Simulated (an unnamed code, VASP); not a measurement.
# BiPt: VASP beside the unnamed code

```
Bi Pt
1.0
     4.30780    0.00000    0.00000
    -2.15390    3.73066    0.00000
     0.00000    0.00000    5.48083
Bi Pt
2 2
Direct
  0.35223 0.68582 0.25111
  0.64652 0.29995 0.73973
  0.99747 0.98134 0.02298
  0.97610 0.99019 0.47349
```

Alike in both runs: task single point; functional LDA; k mesh 4 × 4 × 3; occupations fermi-dirac, width 0.1 eV; no spin polarisation.

```csv
,VASP,unnamed code
version,VASP 6.6.1,unnamed code
potentials or method,"VASP PAW LDA potentials, release 64 (Bi_d, Pt), cutoff 520 eV","plane waves, PAW"
valence electrons in the cell,50,66
```

The unnamed code gave:

* pressure (GPa): 4.9
* traceless stress, the component that is largest in VASP (GPa): -4.30
* rms of the force components (eV/Å): 1.592

Task: Which values does VASP return?

Result: Pressure (GPa): 5.2; traceless stress, the component that is largest in VASP (GPa): -4.43; rms of the force components (eV/Å): 1.609.

LDA's correlation is that of Perdew and Zunger in VASP and of Perdew and Wang (1992) in the unnamed code. Atom by atom the forces differ by 0.018 eV/Å (rms over components). VASP's potentials hold 50 valence electrons a cell and the unnamed code's 66, so a difference there can come from the potentials and not from the codes. The unnamed code's warnings: stress scf threshold loose.

The k mesh is coarse, so the values compare programs but aren't converged. Neither program's run includes spin-orbit coupling.
